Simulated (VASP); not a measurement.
The system is S.

```
CELL_PARAMETERS angstrom
0.00000 2.89610 2.89610
2.89610 0.00000 2.89610
2.89610 2.89610 0.00000
ATOMIC_POSITIONS crystal
S 0.00000 0.00000 0.00000
S 0.25000 0.25000 0.25000
```

This isn't the form of S at room conditions, which is orthorhombic, of S8 rings.

Base run:

```yaml
Program: VASP 6.6.1
Functional: PBEsol
Potentials_or_basis: VASP PAW PBE potentials, release 64 (S)
Cutoff: 520 eV
k_mesh: 12 × 12 × 12
Occupations: fermi-dirac, width 0.05 eV
Spin: no spin polarisation
```

Its results: band gap on the k mesh zero (bands 6 and 7 overlap by 1.15 eV); pressure -2.5 GPa.

After a change of settings the same cell gave: band gap on the k mesh zero (bands 6 and 7 overlap by 1.15 eV); pressure -0.1 GPa. Which change was it?
A. functional from PBEsol to PBE
B. further incar settings from ALGO = Normal; EDIFF = 1e-07; NBANDS = 13 to ALGO = Normal; EDIFF = 1e-08; NBANDS = 13
C. functional from PBEsol to LDA; potentials or basis from VASP PAW PBE potentials, release 64 (S) to VASP PAW LDA potentials, release 64 (S)

A.

PBE binds less tightly than PBEsol, so the same cell stands under more pressure.

Caveats: the PAW data sets were made with another functional, which shifts forces and pressure a little (at least some runs).

Timing: 4 timed runs behind this (inputs of 2 atoms) took 42 to 56 s of wall time each, on one MPI rank of AMD EPYC 7R13. Of these: PBEsol single point, 42 s; LDA single point, 52 s; PBE single point, 56 s. Launch command: `mpirun -np 1 vasp_std > vasp.out`. Each time covers all that its run computed. The hosts were shared with other jobs, which can slow a run.
